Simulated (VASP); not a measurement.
## Se: single point with LDA

Crystal: Se.

```
CELL_PARAMETERS angstrom
4.38401 0.00000 0.00000
-2.19201 3.79667 0.00000
0.00000 0.00000 4.98223
ATOMIC_POSITIONS crystal
Se 0.21700 0.00000 0.16667
Se 0.00000 0.21700 0.83333
Se 0.78300 0.78300 0.50000
```

```yaml
Program: VASP 6.6.1
Task: single point
Functional: LDA
Potentials_or_basis: VASP PAW LDA potentials, release 64 (Se)
Cutoff: 520 eV
k_mesh: 8 × 8 × 6
Occupations: fermi-dirac, width 0.03 eV
Spin: no spin polarisation
```

| Quantity | Value |
| --- | --- |
| Pressure | 0.4 GPa |
| Largest force | 0.741 eV/Å |
| Band gap on the k mesh | 0.99 eV (least direct gap 1.05 eV) |

Forces on the atoms (eV/Å):
```
Se   0.741  0.000  0.000
Se  -0.370  0.642  0.000
Se  -0.370 -0.642  0.000
```

Stress tensor (GPa, compression positive):
```
-0.08  0.00  0.00
 0.00 -0.08  0.00
 0.00  0.00  1.42
```

Levels at points of the mesh, in eV from the valence-band top:
```csv
k point,band 6,band 7,band 8,band 9,band 10,band 11,band 12,band 13
"(0.00, 0.00, 0.00)",-3.72,-2.10,-2.10,-0.36,1.94,1.94,2.36,5.70
"(0.50, 0.00, 0.00)",-3.38,-2.92,-1.91,-1.01,1.96,2.49,4.18,5.26
"(0.00, 0.00, 0.50)",-3.42,-1.52,-1.52,-1.16,1.22,1.31,1.31,6.08
"(0.50, 0.00, 0.50)",-4.29,-1.83,-1.38,0.00,1.45,2.72,3.06,6.05
```

It took 57 s on 1 thread of Intel Xeon 8481C, with other jobs on the host, peak memory 0.2 GiB.

A k mesh can miss the band edges.
